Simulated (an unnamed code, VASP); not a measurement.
**One calculation of TlSi2, two programs**

```
Tl Si
1.0
     0.00000    3.33322    3.33322
     3.33322    0.00000    3.33322
     3.33322    3.33322    0.00000
Tl Si
1 2
Direct
  0.00000 0.00000 0.00000
  0.25000 0.25000 0.25000
  0.75000 0.75000 0.75000
```

Alike in both runs: functional PBE; k mesh 6 × 6 × 6; occupations gaussian, width 0.1 eV; no spin polarisation.

The unnamed code relaxed the structure, and its values are those at the end. VASP's run is a single point on that final structure, the one shown.

```csv
,VASP,unnamed code
version,VASP 6.6.1,unnamed code
potentials or method,"VASP PAW PBE potentials, release 64 (Tl_d, Si)","scalar-relativistic, plane waves, PAW"
plane-wave cutoff (eV),520,420
valence electrons in the cell,21,21
```

```tsv
	VASP	unnamed code	unnamed code less VASP
gap on the k mesh at the Fermi level (eV)	none	none	-
pressure (GPa)	0.3	0.4	+0.03
```

A gap of «none» marks a metal or a gap that the smearing closes.

Neither program's run includes spin-orbit coupling.

Time and hardware:

|  | unnamed code | VASP |
| --- | --- | --- |
| wall time | 6 s | not given |
| run on | 1 thread | 1 core |
| processor | Arm Neoverse V1 | Intel Xeon 8259CL |
| launch command | `dft run input.yaml --threads 1 --pin off --max-ram 2560MiB --backend cpu --events-out ev --progress --plain --runs-dir out` | `mpirun -np 1 vasp_std > vasp.out` |

Each time is that of a single run on a host shared with other jobs, which can slow it. The unnamed code's time covers its whole relaxation, of 5 steps. The unnamed code was a development build. These times show the scale of the cost.
